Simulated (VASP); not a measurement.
# CdTe (F-43m) in VASP: single point with PBE

Aim: the single point of CdTe with PBE.

Program: VASP 6.6.1. These are calculated values, not measurements. Logs are shortened: lines on timing, memory, paths and dates and some standing lists are left out, and cuts for length are marked.

**1. The cell of the first run**

Symmetry: F-43m, No. 216, cubic system. Conventional cell: a = 6.410 Å, b = 6.410 Å, c = 6.410 Å, α = 90.00°, β = 90.00°, γ = 90.00°. Cd (site symmetry -43m) has 4 Te at 2.78 Å within 3.7 Å. Within 3.7 Å of Te (site symmetry -43m) lie 4 Cd at 2.78 Å.

**2. Single point, PBE**

INCAR

```
SYSTEM = CdTe
PREC = Accurate
ENCUT = 500
EDIFF = 1E-6
ISMEAR = 0
SIGMA = 0.01
LREAL = .False.
LASPH = .True.
NELM = 120
ALGO = Normal
ISIF = 2
LWAVE = .False.
LCHARG = .True.
GGA = PE
LELF = .True.
LVHAR = .True.
NBANDS = 16
GGA_COMPAT = .False.
```

KPOINTS

```
Automatic mesh
0
Gamma
  8 8 8
  0 0 0
```

POSCAR

```
CdTe
1.0
    0.0000000000      3.2050000000      3.2050000000
    3.2050000000      0.0000000000      3.2050000000
    3.2050000000      3.2050000000      0.0000000000
Cd Te
1 1
Direct
    0.0000000000      0.0000000000      0.0000000000
    0.2500000000      0.2500000000      0.2500000000
```

Potentials or basis: VASP PAW PBE potentials, release 64 (Cd, Te).

On the command line:

```bash
$ cat potpaw_PBE.64/Cd/POTCAR potpaw_PBE.64/Te/POTCAR > POTCAR
$ mpirun -np 1 vasp_std > vasp.out
```

OUTCAR:

```text
SYSTEM = CdTe
   PREC = Accurate
   ENCUT = 500
   EDIFF = 1E-6
   ISMEAR = 0
   LREAL = .False.
   LASPH = .True.
   NELM = 120
   ISIF = 2
   GGA = PE

 ion  position               nearest neighbor table
   1  0.000  0.000  0.000-   2 2.78   2 2.78   2 2.78   2 2.78
   2  0.250  0.250  0.250-   1 2.78   1 2.78   1 2.78   1 2.78

  LATTYP: Found a face centered cubic cell.
 ALAT       =     6.4100000000

  Lattice vectors:

 A1 = (   0.0000000000,   3.2050000000,   3.2050000000)
 A2 = (   3.2050000000,   0.0000000000,   3.2050000000)
 A3 = (   3.2050000000,   3.2050000000,   0.0000000000)

Analysis of symmetry for initial positions (statically):
=====================================================================
 Subroutine PRICEL returns:
 Original cell was already a primitive cell.

 Routine SETGRP: Setting up the symmetry group for a
 face centered cubic supercell.

 Subroutine GETGRP returns: Found 24 space group operations
 (whereof 24 operations were pure point group operations)
 out of a pool of 48 trial point group operations.

The static configuration has the point symmetry T_d .

Analysis of symmetry for dynamics (positions and initial velocities):
=====================================================================
 Subroutine PRICEL returns:
 Original cell was already a primitive cell.

 Routine SETGRP: Setting up the symmetry group for a
 face centered cubic supercell.

 Subroutine GETGRP returns: Found 24 space group operations
 (whereof 24 operations were pure point group operations)
 out of a pool of 48 trial point group operations.

The dynamic configuration has the point symmetry T_d .

 Subroutine INISYM returns: Found 24 space group operations
 (whereof 24 operations are pure point group operations),
 and found     1 'primitive' translations

----------------------------------------------------------------------------------------

                                     Primitive cell

  volume of cell :      65.8437

  direct lattice vectors                    reciprocal lattice vectors
     0.000000000  3.205000000  3.205000000    -0.156006240  0.156006240  0.156006240
     3.205000000  0.000000000  3.205000000     0.156006240 -0.156006240  0.156006240
     3.205000000  3.205000000  0.000000000     0.156006240  0.156006240 -0.156006240

  length of vectors
     4.532554467  4.532554467  4.532554467     0.270210734  0.270210734  0.270210734

  position of ions in fractional coordinates (direct lattice)
     0.000000000  0.000000000  0.000000000
     0.250000000  0.250000000  0.250000000

  ion indices of the primitive-cell ions
   primitive index   ion index
                 1           1
                 2           2

----------------------------------------------------------------------------------------

 KPOINTS: Automatic mesh

Automatic generation of k-mesh.
 Grid dimensions read from file:
 generate k-points for:    8    8    8

 Generating k-lattice:

  Cartesian coordinates                     Fractional coordinates (reciprocal lattice)
    -0.019500780  0.019500780  0.019500780     0.125000000  0.000000000  0.000000000
     0.019500780 -0.019500780  0.019500780     0.000000000  0.125000000  0.000000000
     0.019500780  0.019500780 -0.019500780     0.000000000  0.000000000  0.125000000

  Length of vectors
     0.033776342  0.033776342  0.033776342

  Shift w.r.t. Gamma in fractional coordinates (k-lattice)
     0.000000000  0.000000000  0.000000000

 Subroutine IBZKPT returns following result:
 ===========================================

 Found     29 irreducible k-points:

 Following reciprocal coordinates:
            Coordinates               Weight
  0.000000  0.000000  0.000000      1.000000
  0.125000  0.000000  0.000000      8.000000
  0.250000  0.000000  0.000000      8.000000
  0.375000  0.000000  0.000000      8.000000
  0.500000  0.000000  0.000000      4.000000
  0.125000  0.125000  0.000000      6.000000
[... 16 lines left out ...]
  0.500000  0.250000  0.125000     48.000000
 -0.375000  0.250000  0.125000     24.000000
 [... further k-points ...]
   k-points           NKPTS =     29   k-points in BZ     NKDIM =     29   number of bands    NBANDS=     16
   number of dos      NEDOS =    301   number of ions     NIONS =      2
   total plane-waves  NPLWV =  46656
   dimension x,y,z NGX =    36 NGY =   36 NGZ =   36
   dimension x,y,z NGXF=    72 NGYF=   72 NGZF=   72
   ions per type =               1   1
   NGX,Y,Z   is equivalent  to a cutoff of  13.20, 13.20, 13.20 a.u.
   NGXF,Y,Z  is equivalent  to a cutoff of  26.41, 26.41, 26.41 a.u.
 SYSTEM =  CdTe
   PREC   = accura    normal or accurate (medium, high low for compatibility)
   ISTART =      0    job   : 0-new  1-cont  2-samecut
   ICHARG =      2    charge: 1-file 2-atom 10-const
   ISPIN  =      1    spin polarized calculation?
   LNONCOLLINEAR =      F non collinear calculations
   LSORBIT =      F    spin-orbit coupling
   LASPH  =      T    aspherical Exc in radial PAW
   ENCUT  =  500.0 eV  36.75 Ry    6.06 a.u.   8.26  8.26  8.26*2*pi/ulx,y,z
   NELM   =    120;   NELMIN=  2; NELMDL= -5     # of ELM steps
   EDIFF  = 0.1E-05   stopping-criterion for ELM
   LREAL  =      F    real-space projection
[... 7 lines left out ...]
   TEBEG  =    0.0;   TEEND  =   0.0 temperature during run
   PSTRESS=    0.0 pullay stress
   NELECT =      18.0000    total number of electrons
   NUPDOWN=      -1.0000    fix difference up-down
   EMIN   =  10.00;   EMAX   =-10.00  energy-range for DOS
   EFERMI =   0.00;   METHOD = LEGACY
   ISMEAR =     0;   SIGMA  =   0.01  broadening in eV -4-tet -1-fermi 0-gaus
   EFERMI_NEDOS =   21; number of points for ismear=-14 and -15
   IALGO  =     38    algorithm
   IMIX   =      4    mixing-type and parameters
     AMIX     =   0.40;   BMIX     =  1.00
     AMIX_MAG =   1.60;   BMIX_MAG =  1.00
  volume/ion in A,a.u.               =      32.92       222.17
  Fermi-wavevector in a.u.,A,eV,Ry     =   1.062497  2.007828 15.359610  1.128899
  Thomas-Fermi vector in A             =   2.197950
   LORBIT       =      0    0 simple, 1 ext, 2 COOP (PROOUT), +10 PAW based schemes
   GGA     = PE    functional components
   LHFCALC =     F    Hartree Fock is set to
   AEXX    =    0.0000 exact exchange contribution
   IVDW    =     0    specifies the selected vdW correction
   LEPSILON=     F    determine dielectric tensor
   LRPA    =     F    only Hartree local field effects (RPA)
 non-spin polarized calculation
 Gauss-broadening in eV      SIGMA  =   0.01
  energy-cutoff  :      500.00
  volume of cell :       65.84
 maximum number of plane-waves:      1700
 NGX is ok and might be reduce to    36

 number of electron      17.9999995 magnetization

 Free energy of the ion-electron system (eV)
  ---------------------------------------------------
  ext. energy  EPLUGINS =         0.00000000
  ---------------------------------------------------
  free energy    TOTEN  =        -4.72669922 eV

  energy without entropy =       -4.72669922  energy(sigma->0) =       -4.72669922

 E-fermi :   2.7589     XC(G=0):  -8.7323

 val. band max:        2.6547453700   @ k =   0.0000   0.0000   0.0000
 cond. band min:       3.5277667960   @ k =   0.0000   0.0000   0.0000
 fundamental gap:      0.8730214260
 Fermi energy:         2.7588500547

 k-point     1 :       0.0000    0.0000    0.0000
  band No.  band energies     occupation
      1      -8.7138      2.00000
      2      -5.7524      2.00000
      3      -5.7524      2.00000
      4      -5.7524      2.00000
      5      -5.4665      2.00000
      6      -5.4665      2.00000
[... 8 lines left out ...]
     15      12.0696      0.00000
     16      12.0696      0.00000

 k-point     2 :       0.1250    0.0000    0.0000
  band No.  band energies     occupation
      1      -8.6510      2.00000
      2      -5.7402      2.00000
      3      -5.7402      2.00000
      4      -5.7053      2.00000
      5      -5.4675      2.00000
      6      -5.4675      2.00000
[... 8 lines left out ...]
     15      11.3240      0.00000
     16      11.3240      0.00000

 k-point     3 :       0.2500    0.0000    0.0000
  band No.  band energies     occupation
      1      -8.4984      2.00000
      2      -5.7131      2.00000
      3      -5.7131      2.00000
      4      -5.5438      2.00000
      5      -5.4671      2.00000
      6      -5.4671      2.00000
[... 8 lines left out ...]
     15      11.1205      0.00000
     16      11.1205      0.00000

 k-point     4 :       0.3750    0.0000    0.0000
  band No.  band energies     occupation
      1      -8.3472      2.00000
      2      -5.6906      2.00000
      3      -5.6906      2.00000
      4      -5.4611      2.00000
      5      -5.4611      2.00000
      6      -5.2672      2.00000
[... 8 lines left out ...]
     15      11.9538      0.00000
     16      11.9538      0.00000

 k-point     5 :       0.5000    0.0000    0.0000
  band No.  band energies     occupation
      1      -8.2860      2.00000
      2      -5.6830      2.00000
      3      -5.6830      2.00000
      4      -5.4567      2.00000
      5      -5.4567      2.00000
      6      -5.0866      2.00000
[... 8 lines left out ...]
     15      13.0442      0.00000
     16      13.0442      0.00000

 k-point     6 :       0.1250    0.1250    0.0000
  band No.  band energies     occupation
      1      -8.6301      2.00000
      2      -5.7285      2.00000
      3      -5.7285      2.00000
      4      -5.7056      2.00000
      5      -5.4736      2.00000
      6      -5.4616      2.00000
[... 8 lines left out ...]
     15      11.3009      0.00000
     16      12.2049      0.00000
[... 267 lines left out ...]
 k-point    21 :       0.5000    0.5000    0.0000
  band No.  band energies     occupation
      1      -8.1561      2.00000
      2      -5.5867      2.00000
      3      -5.5715      2.00000
      4      -5.5715      2.00000
      5      -5.4331      2.00000
      6      -4.9355      2.00000
[... 8 lines left out ...]
     15      13.5206      0.00000
     16      14.3278      0.00000

 k-point    22 :       0.3750    0.2500    0.1250
  band No.  band energies     occupation
      1      -8.3869      2.00000
      2      -5.6825      2.00000
      3      -5.6694      2.00000
      4      -5.5238      2.00000
      5      -5.4566      2.00000
      6      -5.3816      2.00000
[... 8 lines left out ...]
     15      12.5326      0.00000
     16      13.1943      0.00000

 k-point    23 :       0.5000    0.2500    0.1250
  band No.  band energies     occupation
      1      -8.2690      2.00000
      2      -5.6609      2.00000
      3      -5.6499      2.00000
      4      -5.4983      2.00000
      5      -5.4561      2.00000
      6      -5.1379      2.00000
[... 8 lines left out ...]
     15      12.7256      0.00000
     16      13.4370      0.00000

 k-point    24 :      -0.3750    0.2500    0.1250
  band No.  band energies     occupation
      1      -8.2216      2.00000
      2      -5.6556      2.00000
      3      -5.6417      2.00000
      4      -5.4844      2.00000
      5      -5.4609      2.00000
      6      -4.9827      2.00000
[... 8 lines left out ...]
     15      12.8245      0.00000
     16      13.3794      0.00000

 [... further k-points ...]
[... 5 lines left out ...]
  --------------------------------------------------------------------------------------
  -------------------------------------------------------------------------------------
  Total        1.8022957      1.8022957      1.8022957     -0.0000000     -0.0000000      0.0000000
  in kB       43.8553459     43.8553459     43.8553459     -0.0000000     -0.0000000      0.0000000
  external PRESSURE =      43.8553459 kB  Pullay stress =       0.0000000 kB

 VOLUME and BASIS-vectors are now :
 -----------------------------------------------------------------------------
  energy-cutoff  :      500.00
  volume of cell :       65.84
      direct lattice vectors                 reciprocal lattice vectors
     0.000000000  3.205000000  3.205000000    -0.156006240  0.156006240  0.156006240
     3.205000000  0.000000000  3.205000000     0.156006240 -0.156006240  0.156006240
     3.205000000  3.205000000  0.000000000     0.156006240  0.156006240 -0.156006240

 POSITION                                       TOTAL-FORCE (eV/Angst)
 -----------------------------------------------------------------------------------
      0.00000      0.00000      0.00000         0.000000     -0.000000      0.000000
      1.60250      1.60250      1.60250        -0.000000      0.000000     -0.000000
 -----------------------------------------------------------------------------------
    total drift:                                0.000000      0.000000      0.000000

  FREE ENERGIE OF THE ION-ELECTRON SYSTEM (eV)
  ---------------------------------------------------
  free  energy   TOTEN  =        -4.7266992188 eV

  energy  without entropy=       -4.7266992188  energy(sigma->0) =       -4.72669922
```

Wall time 36 s (1 thread of Intel Xeon (Emerald Rapids), shared host); peak memory 0.21 GiB.

What came out:

* Free energy: -4.7267 eV
* Pressure: 4.4 GPa
* Band gap on the k mesh: 0.87 eV

Caveat: the cell stands under pressure; spin-orbit coupling is left out, which moves the levels of the heavy elements.
